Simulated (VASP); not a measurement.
# WSe2 in VASP: single point with PBE+D3(BJ)

Aim: the single point of WSe2 with PBE+D3(BJ).

Program: VASP 6.6.1. These are calculated values, not measurements. Logs are shortened: lines on timing, memory, paths and dates and some standing lists are left out, and cuts for length are marked.

## Step 1: The cell of the first run

The cell holds a sheet with vacuum, 6 atoms: a = 3.348 Å, b = 3.348 Å, c = 43.468 Å, α = 90.00°, β = 90.00°, γ = 120.00°.

## Step 2: Single point, PBE+D3(BJ)

INCAR

```
PREC     = Accurate       # precision mode
ENCUT    = 400            # plane-wave cutoff, eV
EDIFF    = 1E-6           # SCF threshold, eV
ISMEAR   = 0              # smearing method
SIGMA    = 0.01           # smearing width, eV
LREAL    = False          # projectors in reciprocal space
LASPH    = True           # aspherical terms in the spheres
NELM     = 120            # most SCF steps
ALGO     = Normal         # electronic algorithm
ISIF     = 2              # what is computed and relaxed
LWAVE    = False          # write WAVECAR
LCHARG   = False          # write CHGCAR
LDIPOL   = True         
IDIPOL   = 3            
DIPOL    = 0.5 0.5 0.345
GGA      = PE             # functional
IVDW     = 12             # dispersion correction
NBANDS   = 35             # bands
GGA_COMPAT= False        
NELMDL   = -8
```

KPOINTS

```
regular mesh
0
Gamma
  12 12 1
```

POSCAR

```
WSe2
1.0
    3.3476400000      0.0000000000      0.0000000000
   -1.6738200000      2.8991412827      0.0000000000
    0.0000000000      0.0000000000     43.4680000000
W Se
2 4
Direct
    0.3333333333      0.6666666667      0.4181913596
    0.6666666667      0.3333333333      0.2719715188
    0.6666666667      0.3333333333      0.4564079956
    0.6666666667      0.3333333333      0.3799971753
    0.3333333333      0.6666666667      0.3101657031
    0.3333333333      0.6666666667      0.2337548828
```

Potentials or basis: VASP PAW PBE potentials, release 64 (W_sv, Se).

Command:

```
> cat potpaw_PBE.64/W_sv/POTCAR potpaw_PBE.64/Se/POTCAR > POTCAR
> mpirun -np 1 vasp_std > vasp.out
```

OUTCAR:

```text
PREC = Accurate
   ENCUT = 400
   EDIFF = 1E-6
   ISMEAR = 0
   LREAL = False
   LASPH = True
   NELM = 120
   ISIF = 2
   GGA = PE
   IVDW = 12
   NELMDL = -8
 IVDW          = 12

 ion  position               nearest neighbor table
   1  0.333  0.667  0.418-   4 2.55   4 2.55   4 2.55   3 2.55   3 2.55   3 2.55
   2  0.667  0.333  0.272-   5 2.55   5 2.55   5 2.55   6 2.55   6 2.55   6 2.55
   3  0.667  0.333  0.456-   1 2.55   1 2.55   1 2.55
   4  0.667  0.333  0.380-   1 2.55   1 2.55   1 2.55
   5  0.333  0.667  0.310-   2 2.55   2 2.55   2 2.55
   6  0.333  0.667  0.234-   2 2.55   2 2.55   2 2.55

  LATTYP: Found a hexagonal cell.
 ALAT       =     3.3476400000
 C/A-ratio  =    12.9846697972

  Lattice vectors:

 A1 = (   3.3476400000,   0.0000000000,   0.0000000000)
 A2 = (  -1.6738200000,   2.8991412827,   0.0000000000)
 A3 = (   0.0000000000,   0.0000000000,  43.4680000000)

Analysis of symmetry for initial positions (statically):
=====================================================================
 Subroutine PRICEL returns:
 Original cell was already a primitive cell.

 Routine SETGRP: Setting up the symmetry group for a
 hexagonal supercell.

 Subroutine GETGRP returns: Found 12 space group operations
 (whereof  6 operations were pure point group operations)
 out of a pool of 24 trial point group operations.

The static configuration has the point symmetry C_3v.
 The point group associated with its full space group is D_3d.

Analysis of symmetry for dynamics (positions and initial velocities):
=====================================================================
 Subroutine PRICEL returns:
 Original cell was already a primitive cell.

 Routine SETGRP: Setting up the symmetry group for a
 hexagonal supercell.

 Subroutine GETGRP returns: Found 12 space group operations
 (whereof  6 operations were pure point group operations)
 out of a pool of 24 trial point group operations.

The dynamic configuration has the point symmetry C_3v.
 The point group associated with its full space group is D_3d.

 Subroutine INISYM returns: Found 12 space group operations
 (whereof  6 operations are pure point group operations),
 and found     1 'primitive' translations

----------------------------------------------------------------------------------------

                                     Primitive cell

  volume of cell :     421.8692

  direct lattice vectors                    reciprocal lattice vectors
     3.347640000  0.000000000  0.000000000     0.298717903  0.172464862  0.000000000
    -1.673820000  2.899141283  0.000000000     0.000000000  0.344929723  0.000000000
     0.000000000  0.000000000 43.468000000     0.000000000  0.000000000  0.023005429

  length of vectors
     3.347640000  3.347640000 43.468000000     0.344929723  0.344929723  0.023005429

  position of ions in fractional coordinates (direct lattice)
     0.333333333  0.666666667  0.418191360
     0.666666667  0.333333333  0.271971519
     0.666666667  0.333333333  0.456407996
     0.666666667  0.333333333  0.379997175
     0.333333333  0.666666667  0.310165703
     0.333333333  0.666666667  0.233754883

  ion indices of the primitive-cell ions
   primitive index   ion index
                 1           1
                 2           2
                 3           3
                 4           4
                 5           5
                 6           6

----------------------------------------------------------------------------------------

 KPOINTS: regular mesh

Automatic generation of k-mesh.
 Grid dimensions read from file:
 generate k-points for:   12   12    1

 Generating k-lattice:

  Cartesian coordinates                     Fractional coordinates (reciprocal lattice)
     0.024893159  0.014372072  0.000000000     0.083333333  0.000000000  0.000000000
     0.000000000  0.028744144  0.000000000     0.000000000  0.083333333  0.000000000
     0.000000000  0.000000000  0.023005429     0.000000000  0.000000000  1.000000000

  Length of vectors
     0.028744144  0.028744144  0.023005429

  Shift w.r.t. Gamma in fractional coordinates (k-lattice)
     0.000000000  0.000000000  0.000000000

 Subroutine IBZKPT returns following result:
 ===========================================

 Found     19 irreducible k-points:

 Following reciprocal coordinates:
            Coordinates               Weight
  0.000000  0.000000  0.000000      1.000000
  0.083333 -0.000000  0.000000      6.000000
  0.166667  0.000000  0.000000      6.000000
  0.250000 -0.000000  0.000000      6.000000
  0.333333  0.000000  0.000000      6.000000
  0.416667  0.000000  0.000000      6.000000
[... 11 lines left out ...]
  0.333333  0.250000  0.000000     12.000000
  0.333333  0.333333  0.000000      2.000000
   k-points           NKPTS =     19   k-points in BZ     NKDIM =     19   number of bands    NBANDS=     35
   number of dos      NEDOS =    301   number of ions     NIONS =      6
   total plane-waves  NPLWV = 165888
   dimension x,y,z NGX =    24 NGY =   24 NGZ =  288
   dimension x,y,z NGXF=    48 NGYF=   48 NGZF=  576
   ions per type =               2   4
   NGX,Y,Z   is equivalent  to a cutoff of  11.92, 11.92, 11.01 a.u.
   NGXF,Y,Z  is equivalent  to a cutoff of  23.84, 23.84, 22.03 a.u.
 SYSTEM =  unknown system
   PREC   = accura    normal or accurate (medium, high low for compatibility)
   ISTART =      0    job   : 0-new  1-cont  2-samecut
   ICHARG =      2    charge: 1-file 2-atom 10-const
   ISPIN  =      1    spin polarized calculation?
   LNONCOLLINEAR =      F non collinear calculations
   LSORBIT =      F    spin-orbit coupling
   LASPH  =      T    aspherical Exc in radial PAW
   ENCUT  =  400.0 eV  29.40 Ry    5.42 a.u.   5.46  5.46 70.89*2*pi/ulx,y,z
   NELM   =    120;   NELMIN=  2; NELMDL= -8     # of ELM steps
   EDIFF  = 0.1E-05   stopping-criterion for ELM
   LREAL  =      F    real-space projection
   EDIFFG = 0.1E-04   stopping-criterion for IOM
   NSW    =      0    number of steps for IOM
   IBRION =     -1    ionic relax: 0-MD 1-quasi-New 2-CG
   NFREE  =      0    steps in history (QN), initial steepest desc. (CG)
   ISIF   =      2    stress and relaxation
   ISYM   =      2    0-nonsym 1-usesym 2-fastsym
   POTIM  = 0.5000    time-step for ionic-motion
   TEBEG  =    0.0;   TEEND  =   0.0 temperature during run
   PSTRESS=    0.0 pullay stress
   NELECT =      52.0000    total number of electrons
   NUPDOWN=      -1.0000    fix difference up-down
   EMIN   =  10.00;   EMAX   =-10.00  energy-range for DOS
   EFERMI =   0.00;   METHOD = LEGACY
   ISMEAR =     0;   SIGMA  =   0.01  broadening in eV -4-tet -1-fermi 0-gaus
   EFERMI_NEDOS =   21; number of points for ismear=-14 and -15
   IALGO  =     38    algorithm
   IMIX   =      4    mixing-type and parameters
     AMIX     =   0.40;   BMIX     =  1.00
     AMIX_MAG =   1.60;   BMIX_MAG =  1.00
  volume/ion in A,a.u.               =      70.31       474.49
  Fermi-wavevector in a.u.,A,eV,Ry     =   0.814736  1.539627  9.031467  0.663794
  Thomas-Fermi vector in A             =   1.924696
   LORBIT       =      0    0 simple, 1 ext, 2 COOP (PROOUT), +10 PAW based schemes
   GGA     = PE    functional components
   LHFCALC =     F    Hartree Fock is set to
   AEXX    =    0.0000 exact exchange contribution
   IVDW    =    12    specifies the selected vdW correction
   LEPSILON=     F    determine dielectric tensor
   LRPA    =     F    only Hartree local field effects (RPA)
 non-spin polarized calculation
 Gauss-broadening in eV      SIGMA  =   0.01
  energy-cutoff  :      400.00
  volume of cell :      421.87
 maximum number of plane-waves:      7797
 NGX is ok and might be reduce to    24

 dipolmoment           0.000000      0.000000      0.000125 electrons x Angstroem

 number of electron      52.0000000 magnetization

 dipolmoment           0.000000      0.000000     -0.000009 electrons x Angstroem

 Free energy of the ion-electron system (eV)
  ---------------------------------------------------
  ext. energy  EPLUGINS =         0.00000000
  ---------------------------------------------------
  free energy    TOTEN  =       -43.17453921 eV

  energy without entropy =      -43.17453921  energy(sigma->0) =      -43.17453921

 E-fermi :  -1.5230     XC(G=0):  -3.4092

 val. band max:       -1.6334747595   @ k =   0.0000   0.0000   0.0000
 cond. band min:      -0.5167196679   @ k =   0.3333   0.3333   0.0000
 fundamental gap:      1.1167550916
 Fermi energy:        -1.5229938948

 k-point     1 :       0.0000    0.0000    0.0000
  band No.  band energies     occupation
      1     -76.0355      2.00000
      2     -76.0354      2.00000
      3     -40.2385      2.00000
      4     -40.2384      2.00000
      5     -40.1646      2.00000
      6     -40.1646      2.00000
[... 27 lines left out ...]
     34       1.1523      0.00000
     35       2.3550      0.00000

 k-point     2 :       0.0833   -0.0000    0.0000
  band No.  band energies     occupation
      1     -76.0350      2.00000
      2     -76.0349      2.00000
      3     -40.2360      2.00000
      4     -40.2359      2.00000
      5     -40.1777      2.00000
      6     -40.1776      2.00000
[... 27 lines left out ...]
     34       1.1071      0.00000
     35       2.7434      0.00000

 k-point     3 :       0.1667    0.0000    0.0000
  band No.  band energies     occupation
      1     -76.0335      2.00000
      2     -76.0335      2.00000
      3     -40.2293      2.00000
      4     -40.2292      2.00000
      5     -40.2131      2.00000
      6     -40.2130      2.00000
[... 27 lines left out ...]
     34       1.5280      0.00000
     35       3.2260      0.00000
[... 533 lines left out ...]
 k-point    18 :       0.3333    0.2500    0.0000
  band No.  band energies     occupation
      1     -76.0268      2.00000
      2     -76.0268      2.00000
      3     -40.3230      2.00000
      4     -40.3230      2.00000
      5     -40.2651      2.00000
      6     -40.2650      2.00000
[... 27 lines left out ...]
     34       2.7464      0.00000
     35       3.7094      0.00000

 k-point    19 :       0.3333    0.3333    0.0000
  band No.  band energies     occupation
      1     -76.0266      2.00000
      2     -76.0265      2.00000
      3     -40.3085      2.00000
      4     -40.3085      2.00000
      5     -40.2875      2.00000
      6     -40.2875      2.00000
[... 27 lines left out ...]
     34       2.7236      0.00000
     35       3.9817      0.00000

------------------------ aborting loop because EDIFF is reached ----------------------------------------

 vacuum level on the upper side and lower side of the slab       (xc-potential included)        -0.153        -0.154

 Edisp (eV)   -2.33880

 E8    (eV) :    -1.0773

  FORCE on cell =-STRESS in cart. coord.  units (eV):
  Direction    XX          YY          ZZ          XY          YZ          ZX
  --------------------------------------------------------------------------------------
  -------------------------------------------------------------------------------------
  Total      -3.13925    -3.13925     0.25043     0.00000     0.00000     0.00000
  in kB     -11.92227   -11.92227     0.95109     0.00000     0.00000     0.00000
  external pressure =       -7.63 kB  Pullay stress =        0.00 kB

 VOLUME and BASIS-vectors are now :
 -----------------------------------------------------------------------------
  energy-cutoff  :      400.00
  volume of cell :      421.87
      direct lattice vectors                 reciprocal lattice vectors
     3.347640000  0.000000000  0.000000000     0.298717903  0.172464862  0.000000000
    -1.673820000  2.899141283  0.000000000     0.000000000  0.344929723  0.000000000
     0.000000000  0.000000000 43.468000000     0.000000000  0.000000000  0.023005429

 POSITION                                       TOTAL-FORCE (eV/Angst)
 -----------------------------------------------------------------------------------
     -0.00000      1.93276     18.17794        -0.000000     -0.000000      0.001517
      1.67382      0.96638     11.82206         0.000000      0.000000     -0.001517
      1.67382      0.96638     19.83914        -0.000000     -0.000000      0.044062
      1.67382      0.96638     16.51772        -0.000000     -0.000000     -0.044043
     -0.00000      1.93276     13.48228         0.000000      0.000000      0.044043
     -0.00000      1.93276     10.16086         0.000000      0.000000     -0.044062
 -----------------------------------------------------------------------------------
    total drift:                                0.000000      0.000000     -0.000255

  FREE ENERGIE OF THE ION-ELECTRON SYSTEM (eV)
  ---------------------------------------------------
  free  energy   TOTEN  =       -45.5133399176 eV

  energy  without entropy=      -45.5133399176  energy(sigma->0) =      -45.51333992

 vacuum level on the upper side and lower side of the slab         3.092         3.090
```

It took 12 min on 1 thread of Intel Xeon 8259CL, shared host; peak memory 0.51 GiB.

Results:

```yaml
Free_energy: -45.5133 eV
Largest_force: 0.044 eV/Å
Band_gap_on_the_k_mesh: 1.12 eV (least direct gap 1.38 eV)
Dispersion_energy_per_atom: -0.390 eV
```

Forces in eV/Å, atoms in the order of the input:
```
W    0.000  0.000  0.002
W    0.000  0.000 -0.002
Se   0.000  0.000  0.044
Se   0.000  0.000 -0.044
Se   0.000  0.000  0.044
Se   0.000  0.000 -0.044
```

Levels at points of the mesh, in eV from the valence-band top:
```
           k point  band 22  band 23  band 24  band 25  band 26  band 27  band 28  band 29  band 30  band 31
(0.00, 0.00, 0.00)    -1.66    -1.62    -1.62    -0.66     0.00     2.49     2.49     2.53     2.53     2.67
(0.50, 0.00, 0.00)    -2.29    -1.44    -1.32    -1.29    -1.22     1.92     1.95     2.27     2.39     3.10
```

Caveat: spin-orbit coupling is left out, which moves the levels of the heavy elements.
